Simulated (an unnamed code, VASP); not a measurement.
**W: VASP beside the unnamed code**

```xyz
1
Lattice="-1.5174 1.5174 1.5973 1.5174 -1.5174 1.5973 1.5174 1.5174 -1.5973" Properties=species:S:1:pos:R:3 pbc="T T T"
W     0.0000    0.0000    0.0000
```

Change from the starting cell: strain -0.050 along x and y, +0.000 along z, atoms carried along.

Alike in both runs: task single point; functional PBEsol; k mesh 20 × 20 × 20; occupations gaussian, width 0.15 eV; no spin polarisation.

```csv
,VASP,unnamed code
version,VASP 6.6.1,unnamed code
potentials or method,"VASP PAW PBE potentials, release 64 (W_sv)","scalar-relativistic, plane waves, PAW"
plane-wave cutoff (eV),520,420
valence electrons in the cell,14,14
```

```tsv
	VASP	unnamed code	unnamed code less VASP
gap on the k mesh at the Fermi level (eV)	none	none	-
pressure (GPa)	25.2	24.1	-1.08
traceless stress, the component that is largest in VASP (GPa)	-12.80	-12.80	+0.005
```

VASP's potentials were made for PBE, not for PBEsol. A gap of «none» marks a metal or a gap that the smearing closes.

Spin-orbit coupling is off throughout.

Time and hardware:

|  | VASP | unnamed code |
| --- | --- | --- |
| wall time | not given | 5 s |
| run on | 1 core | 1 thread |
| processor | Intel Xeon Platinum 8488C (Sapphire Rapids) | Intel Xeon Platinum 8488C (Sapphire Rapids) |
| launch command | `mpirun -np 1 vasp_std > vasp.out` | `dft run input.yaml --threads 1 --pin off --max-ram 2560MiB --backend cpu --events-out ev --progress --plain --runs-dir out` |

Each time is that of a single run on a shared host, so it is rough. A run may also have computed things that aren't shown. The unnamed code was a development build.
